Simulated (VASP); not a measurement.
Runs of VASP 6.6.1 on LiCl. The structure is that of space group F-43m (No. 216), or close to it. The cells are those of the table. 

```tsv
task	level	potentials or basis	cell	k mesh	cutoff (eV)	smearing	grid for exact exchange (PRECFOCK)	share of exact exchange	screening parameter	gap on the mesh (eV)	pressure (GPa)	relaxed volume (Å³/atom)
relaxation of cell and atoms	LDA	VASP PAW LDA potentials, release 64 (Li_sv, Cl)	relaxed from a = 3.900 Å, angles 60.0°, 2 atoms	8 × 8 × 8	600	fermi-dirac 0.02 eV	-	-	-	(a)	0.0	18.80
single point	HSE06	VASP PAW PBE potentials, release 64 (Li_sv, Cl)	a = 3.865 Å, angles 60.0°, 2 atoms	6 × 6 × 6	520	gaussian 0.01 eV	Normal	0.25	0.2079 1/Å	7.38	-	-
relaxation of cell and atoms	r2SCAN	VASP PAW PBE potentials, release 64 (Li_sv, Cl)	relaxed from a = 3.900 Å, angles 60.0°, 2 atoms	8 × 8 × 8	600	fermi-dirac 0.02 eV	-	-	-	(b)	0.0	20.26
dielectric tensor	PBE	VASP PAW PBE potentials, release 64 (Li_sv, Cl)	a = 3.865 Å, angles 60.0°, 2 atoms	6 × 6 × 6	520	gaussian 0.01 eV	-	-	-	6.06	-	-
single point	PBE0	VASP PAW PBE potentials, release 64 (Li_sv, Cl)	a = 3.865 Å, angles 60.0°, 2 atoms	6 × 6 × 6	520	gaussian 0.01 eV	Normal	0.25	-	8.12	-	-
```

Alike in all rows: no spin polarisation.

Task: Fill in the values left out.

Result: (a) 5.94; (b) 6.80.

Caveats: the cutoff is under 1.25 times the usual one of these potentials, so pressure, stress and relaxed cells hold a basis-set (Pulay) error; the structure was generated, so it needn't be the stable form of LiCl; the PAW data sets were made with another functional, which shifts forces and pressure a little (at least some runs).

A k mesh can miss the band edges.

Run times: 5 timed runs behind this (inputs of 2 atoms) took 54 s to 16 min of wall time each (median 6 min), on one MPI rank of virtual AMD Turin. For example: LDA cell relaxation, 54 s; r2SCAN cell relaxation, 6 min; PBE0 single point, 13 min; HSE06 single point, 16 min. Launch command: `mpirun -np 1 vasp_std > vasp.out`. This isn't a like-for-like benchmark. The hosts were shared with other jobs, which can slow a run.
